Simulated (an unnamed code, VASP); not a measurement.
## Two plane-wave programs on Nb

```
Nb
1.0
     0.00000    2.04316    2.04316
     2.04316    0.00000    2.04316
     2.04316    2.04316    0.00000
Nb
1
Cartesian
  0.0000 0.0000 0.0000
```

Alike in both runs: task single point; functional LDA; k mesh 15 × 15 × 15; occupations fermi-dirac, width 0.1 eV; no spin polarisation.

```csv
,VASP,unnamed code
version,VASP 6.6.1,unnamed code
potentials or method,"VASP PAW LDA potentials, release 64 (Nb_sv), cutoff 520 eV","plane waves (420 eV) with PAW, scalar-relativistic"
valence electrons in the cell,13,13
```

The unnamed code gave:

| Property | Result |
| --- | --- |
| pressure (GPa) | 7.5 |

Task: What did VASP give for the same quantities?

Result: Pressure (GPa): 7.3.

LDA's correlation is that of Perdew and Zunger in VASP and of Perdew and Wang (1992) in the unnamed code.

Run times:

|  | VASP | unnamed code |
| --- | --- | --- |
| wall time | not given | 0.62 s |
| run on | 1 core | 2 threads |
| processor | Intel Xeon 6975P-C | Arm Neoverse V2 |
| launch command | `mpirun -np 1 vasp_std > vasp.out` | not recorded |

Each run was timed once on a host shared with other jobs, which can slow it. A run may also have computed things that aren't shown. The unnamed code was a development build. These times show the scale of the cost.
